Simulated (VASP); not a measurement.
A run of VASP 6.6.1:

The input POSCAR:

```
Mg
1.0
   -1.7918605652      1.7918605652      1.7918605652
    1.7918605652     -1.7918605652      1.7918605652
    1.7918605652      1.7918605652     -1.7918605652
Mg
1
Direct
    0.0000000000      0.0000000000      0.0000000000
```

The input INCAR.step1:

```
  PREC = Accurate
  ENCUT = 520
  EDIFF = 1E-7
  ISMEAR = -1
  SIGMA = 0.05
  LREAL = F
  LASPH = T
  NELM = 60
  ALGO = Normal
  ISIF = 2
  LWAVE = F
  LCHARG = T
  GGA = PE
  NBANDS = 7
```

KPOINTS.step1

```
Automatic mesh
0
Gamma
  13 13 13
```

The input INCAR.step2:

```
  PREC = Accurate
  ENCUT = 520
  EDIFF = 1E-7
  ISMEAR = -5
  SIGMA = 0.05
  LREAL = F
  LASPH = T
  NELM = 60
  ALGO = Normal
  ISIF = 2
  LWAVE = F
  LCHARG = F
  GGA = PE
  LORBIT = 10
  NEDOS = 1001
  ICHARG = 11
```

The input KPOINTS.step2:

```
Automatic mesh
0
Gamma
  20 20 20
```

Potentials or basis: VASP PAW PBE potentials, release 64 (Mg).

Command:

```console
$ cat potpaw_PBE.64/Mg/POTCAR > POTCAR
$ cp INCAR.step1 INCAR
$ cp KPOINTS.step1 KPOINTS
$ mpirun -np 1 vasp_std > vasp.out
$ cp INCAR.step2 INCAR
$ cp KPOINTS.step2 KPOINTS
$ mpirun -np 1 vasp_std > vasp.out
```

Hardware: 1 thread of Intel Xeon 8259CL, with other jobs on the host.

Estimate the wall time of this run.

It took 36 s on 1 thread of Intel Xeon 8259CL (shared host), peak memory 0.16 GiB. Counts: k points 256.
